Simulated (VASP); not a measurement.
# Li3Mg (Pmm2) in VASP: relaxation of cell and atoms with LDA

Aim: the relaxation of cell and atoms of Li3Mg with LDA.

All numbers are computed with VASP 6.6.1; they aren't measurements. Logs are shortened: lines on timing, memory, paths and dates and some standing lists are left out, and cuts for length are marked.

### 1 The cell of the first run

It takes space group Pmm2 (No. 25, orthorhombic). The conventional cell has a = 3.051 Å, b = 5.055 Å, c = 5.277 Å, α = 90.00°, β = 90.00°, γ = 90.00°. Li (site symmetry mm2) has 10 Li at 3.04 to 3.07 Å and 2 Mg at 3.12 Å within 4.0 Å. Li (site symmetry mm2) has 8 Li at 3.04 to 3.11 Å and 4 Mg at 3.06 Å within 4.0 Å. Li (site symmetry mm2) has 4 Mg at 3.02 to 3.08 Å and 8 Li at 3.05 to 3.11 Å within 4.0 Å. Within 4.0 Å of Mg (site symmetry mm2) lie 10 Li at 3.02 to 3.12 Å and 2 Mg at 3.05 Å.

### 2 Relaxation of cell and atoms, LDA

INCAR reads:

```
ALGO = Normal ; EDIFF = 1E-7
EDIFFG = -0.02 ; ENCUT = 750
GGA_COMPAT = False ; IBRION = 2
ISIF = 3 ; ISMEAR = 0
LASPH = True ; LCHARG = False
LREAL = False ; LWAVE = False
NELM = 120 ; NELMIN = 4
NSW = 80 ; PREC = Accurate
SIGMA = 0.1
```

KPOINTS reads:

```
k-points
0
Gamma
  7 5 4
```

POSCAR reads:

```
Li3Mg
1.0
    3.0512550000      0.0000000000      0.0000000000
    0.0000000000      5.0552670000      0.0000000000
    0.0000000000      0.0000000000      5.2769430000
Li Mg
3 1
Direct
    0.0000000000      0.0000000000      0.9945250000
    0.5000000000      0.0000000000      0.4934040000
    0.5000000000      0.5000000000      0.8360070000
    0.0000000000      0.5000000000      0.3427310000
```

Potentials or basis: VASP PAW LDA potentials, release 64 (Li_sv, Mg).

Command:

```sh
$ cat potpaw_LDA.64/Li_sv/POTCAR potpaw_LDA.64/Mg/POTCAR > POTCAR
$ mpirun -np 1 vasp_std > vasp.out
```

OUTCAR:

```text
EDIFF = 1E-7
   EDIFFG = -0.02
   ENCUT = 750
   IBRION = 2
   ISIF = 3
   ISMEAR = 0
   LASPH = True
   LREAL = False
   NELM = 120
   NELMIN = 4
   NSW = 80
   PREC = Accurate

 ion  position               nearest neighbor table
   1  0.000  0.000  0.995-   4 3.12   4 3.12
   2  0.500  0.000  0.493-   4 3.06   4 3.06   4 3.06   4 3.06
   3  0.500  0.500  0.836-   4 3.02   4 3.02   4 3.08   4 3.08
   4  0.000  0.500  0.343-   3 3.02   3 3.02   2 3.06   2 3.06   2 3.06   2 3.06   3 3.08   3 3.08
                             1 3.12   1 3.12

  LATTYP: Found a simple orthorhombic cell.
 ALAT       =     3.0512550000
 B/A-ratio  =     1.6567828648
 C/A-ratio  =     1.7294336265

  Lattice vectors:

 A1 = (   3.0512550000,   0.0000000000,   0.0000000000)
 A2 = (   0.0000000000,   5.0552670000,   0.0000000000)
 A3 = (   0.0000000000,   0.0000000000,   5.2769430000)

Analysis of symmetry for initial positions (statically):
=====================================================================
 Subroutine PRICEL returns:
 Original cell was already a primitive cell.

 Routine SETGRP: Setting up the symmetry group for a
 simple orthorhombic supercell.

 Subroutine GETGRP returns: Found  4 space group operations
 (whereof  4 operations were pure point group operations)
 out of a pool of  8 trial point group operations.

The static configuration has the point symmetry C_2v.

Analysis of symmetry for dynamics (positions and initial velocities):
=====================================================================
 Subroutine PRICEL returns:
 Original cell was already a primitive cell.

 Routine SETGRP: Setting up the symmetry group for a
 simple orthorhombic supercell.

 Subroutine GETGRP returns: Found  4 space group operations
 (whereof  4 operations were pure point group operations)
 out of a pool of  8 trial point group operations.

The dynamic configuration has the point symmetry C_2v.

 Subroutine INISYM returns: Found  4 space group operations
 (whereof  4 operations are pure point group operations),
 and found     1 'primitive' translations

----------------------------------------------------------------------------------------

                                     Primitive cell

  volume of cell :      81.3964

  direct lattice vectors                    reciprocal lattice vectors
     3.051255000  0.000000000  0.000000000     0.327733998  0.000000000  0.000000000
[... 120 lines left out ...]
   LRPA    =     F    only Hartree local field effects (RPA)
 conjugate gradient relaxation of ions
 non-spin polarized calculation
 Gauss-broadening in eV      SIGMA  =   0.10
  energy-cutoff  :      750.00
  volume of cell :       81.40
 maximum number of plane-waves:      3812
 NGX is ok and might be reduce to    28

--------------------------------------- Ionic step        1  -------------------------------------------

 number of electron      11.0000003 magnetization

 Free energy of the ion-electron system (eV)
  ---------------------------------------------------
  ext. energy  EPLUGINS =         0.00000000
  ---------------------------------------------------
  free energy    TOTEN  =        -8.05040504 eV

  energy without entropy =       -8.03546702  energy(sigma->0) =       -8.04293603

------------------------ aborting loop because EDIFF is reached ----------------------------------------

  FORCE on cell =-STRESS in cart. coord.  units (eV):
  Direction    XX          YY          ZZ          XY          YZ          ZX
  --------------------------------------------------------------------------------------
  -------------------------------------------------------------------------------------
  Total       -0.2990137     -0.8008785     -0.9151780      0.0000000      0.0000000      0.0000000
  in kB       -5.8856793    -15.7642105    -18.0140419      0.0000000      0.0000000      0.0000000
  external PRESSURE =     -13.2213106 kB  Pullay stress =       0.0000000 kB
[... 95 lines left out ...]
  FREE ENERGIE OF THE ION-ELECTRON SYSTEM (eV)
  ---------------------------------------------------
  free  energy   TOTEN  =        -8.0821632974 eV

  energy  without entropy=       -8.0704723633  energy(sigma->0) =       -8.07631783

[... ionic steps 4 to 24 ...]

--------------------------------------- Ionic step       25  -------------------------------------------

 number of electron      10.9999997 magnetization

------------------------ aborting loop because EDIFF is reached ----------------------------------------
[... 71 lines left out ...]
--------------------------------------- Ionic step       27  -------------------------------------------

 number of electron      11.0000000 magnetization

 Free energy of the ion-electron system (eV)
  ---------------------------------------------------
  ext. energy  EPLUGINS =         0.00000000
  ---------------------------------------------------
  free energy    TOTEN  =        -8.16436189 eV

  energy without entropy =       -8.15668771  energy(sigma->0) =       -8.16052480

 E-fermi :   1.3906     XC(G=0):  -7.8822

 val. band max:        1.3869665792   @ k =   0.2857   0.2000   0.2500
 cond. band min:       1.4258011391   @ k =   0.0000   0.2000   0.5000
 fundamental gap:      0.0388345600
 Fermi energy:         1.3906431529

 k-point     1 :       0.0000    0.0000    0.0000
  band No.  band energies     occupation
      1     -44.0352      2.00000
      2     -43.9076      2.00000
      3     -43.8898      2.00000
      4      -3.4409      2.00000
      5       1.2574      1.94053
      6       1.3395      1.53080
      7       3.6115      0.00000
      8       4.4006      0.00000
      9       6.3628      0.00000
[... 265 lines left out ...]
 k-point    24 :       0.4286    0.4000    0.2500
  band No.  band energies     occupation
      1     -44.0313      2.00000
      2     -43.9069      2.00000
      3     -43.8891      2.00000
      4      -0.4776      2.00000
      5       0.8923      2.00000
      6       1.0435      2.00000
      7       1.7536      0.00000
      8       3.5808      0.00000
      9       4.6910      0.00000

 [... further k-points ...]

------------------------ aborting loop because EDIFF is reached ----------------------------------------

  FORCE on cell =-STRESS in cart. coord.  units (eV):
  Direction    XX          YY          ZZ          XY          YZ          ZX
  --------------------------------------------------------------------------------------
  -------------------------------------------------------------------------------------
  Total        0.0111853     -0.0103264     -0.0711740      0.0000000      0.0000000      0.0000000
  in kB        0.2378887     -0.2196208     -1.5137293      0.0000000      0.0000000      0.0000000
  external PRESSURE =      -0.4984871 kB  Pullay stress =       0.0000000 kB
[... 19 lines left out ...]
  FREE ENERGIE OF THE ION-ELECTRON SYSTEM (eV)
  ---------------------------------------------------
  free  energy   TOTEN  =        -8.1643618876 eV

  energy  without entropy=       -8.1566877092  energy(sigma->0) =       -8.16052480

 reached required accuracy - stopping structural energy minimisation
```

OSZICAR:

```text
N       E                     dE             d eps       ncg     rms          rms(c)
DAV:   1     0.185198725311E+02    0.18520E+02   -0.52530E+03   648   0.131E+03
[... 231 lines left out ...]
       N       E                     dE             d eps       ncg     rms          rms(c)
DAV:   1    -0.816372396438E+01    0.12179E-03   -0.53038E-01   653   0.921E+00    0.230E-01
DAV:   2    -0.816453238009E+01   -0.80842E-03   -0.10087E-02   835   0.108E+00    0.172E-01
DAV:   3    -0.816436541487E+01    0.16697E-03   -0.61460E-04  1128   0.252E-01    0.376E-02
DAV:   4    -0.816436157907E+01    0.38358E-05   -0.75391E-05   752   0.933E-02    0.936E-03
DAV:   5    -0.816436189685E+01   -0.31778E-06   -0.81416E-06  1021   0.232E-02    0.229E-03
DAV:   6    -0.816436188761E+01    0.92409E-08   -0.42909E-07   682   0.882E-03
  27 F= -.81643619E+01 E0= -.81605248E+01  d E =-.516126E-03
```

It took 8 min on 1 thread of Intel Xeon 8481C, shared host; peak memory 0.24 GiB.

Results:

* Free energy: -8.1644 eV
* Relaxed volume: 18.83 Å³/atom
* Relaxed cell: a = 3.427 Å, b = 4.708 Å, c = 4.670 Å, α = 90.00°, β = 90.00°, γ = 90.00°
* Space group after relaxing (to 0.1 Å): Pmm2 (No. 25)
* Energy gained by relaxing: 28.5 meV/atom
* Ionic steps: 27
* Pressure after relaxing: 0.0 GPa
* Largest force after relaxing: 0.015 eV/Å
* Band gap on the k mesh: zero (an odd number of electrons rules out a gap without spin polarisation)

Forces in eV/Å, atoms in the order of the input:
```
Li   0.000  0.000  0.010
Li   0.000  0.000  0.011
Li   0.000  0.000 -0.015
Mg   0.000  0.000 -0.006
```

The path:
| step | energy change (eV) | largest force (eV/Å) | pressure (GPa) | volume (Å³) |
| --- | --- | --- | --- | --- |
| 1 | 0.0000 | 0.0386 | -1.32 | 81.40 |
| 2 | -0.0164 | 0.0385 | -0.90 | 79.43 |
| 3 | -0.0318 | 0.0367 | 0.02 | 75.82 |
| 4 | -0.0322 | 0.0370 | 0.23 | 75.10 |
| 5 | -0.0357 | 0.0411 | 0.21 | 75.11 |
| 6 | -0.0393 | 0.0531 | 0.17 | 75.12 |
| 7 | -0.0414 | 0.0472 | 0.03 | 75.58 |
| 8 | -0.0425 | 0.0487 | -0.14 | 76.19 |
| 9 | -0.0438 | 0.0456 | -0.07 | 75.94 |
| 10 | -0.0466 | 0.0433 | 0.14 | 75.21 |
| 11 | -0.0467 | 0.0548 | 0.60 | 73.75 |
| 12 | -0.0475 | 0.0489 | 0.38 | 74.41 |
| 13 | -0.0480 | 0.0489 | 0.38 | 74.41 |
| 14 | -0.0495 | 0.0488 | 0.39 | 74.40 |
| 15 | -0.0526 | 0.0482 | 0.39 | 74.38 |
| 16 | -0.0591 | 0.0482 | 0.40 | 74.34 |
| 17 | -0.0744 | 0.0548 | 0.39 | 74.22 |
| 18 | -0.1032 | 0.0497 | 0.43 | 73.84 |
| 19 | 0.0813 | 0.3342 | 1.06 | 72.61 |
| 20 | -0.1044 | 0.0498 | 0.44 | 73.79 |
| 21 | -0.1033 | 0.0754 | 0.48 | 73.63 |
| 22 | -0.1049 | 0.0593 | 0.45 | 73.73 |
| 23 | -0.1100 | 0.0293 | -0.21 | 75.91 |
| 24 | -0.1118 | 0.0376 | 0.01 | 75.15 |
| 25 | -0.1131 | 0.0229 | 0.06 | 74.96 |
| 26 | -0.1134 | 0.0149 | 0.11 | 74.81 |
| 27 | -0.1140 | 0.0149 | -0.05 | 75.33 |

Final structure:
```cif
data_structure
_symmetry_space_group_name_H-M 'P 1'
_symmetry_Int_Tables_number 1
_cell_length_a 3.4265
_cell_length_b 4.7078
_cell_length_c 4.6699
_cell_angle_alpha 90.000
_cell_angle_beta 90.000
_cell_angle_gamma 90.000
_cell_volume 75.33
loop_
_atom_site_label
_atom_site_type_symbol
_atom_site_fract_x
_atom_site_fract_y
_atom_site_fract_z
_atom_site_occupancy
Li1 Li 0.00000 0.00000 0.91132 1
Li2 Li 0.50000 0.00000 0.41106 1
Li3 Li 0.50000 0.50000 0.92241 1
Mg1 Mg 0.00000 0.50000 0.42188 1
```

The gap in the log of VASP goes by the Fermi energy; the results here count the filled bands.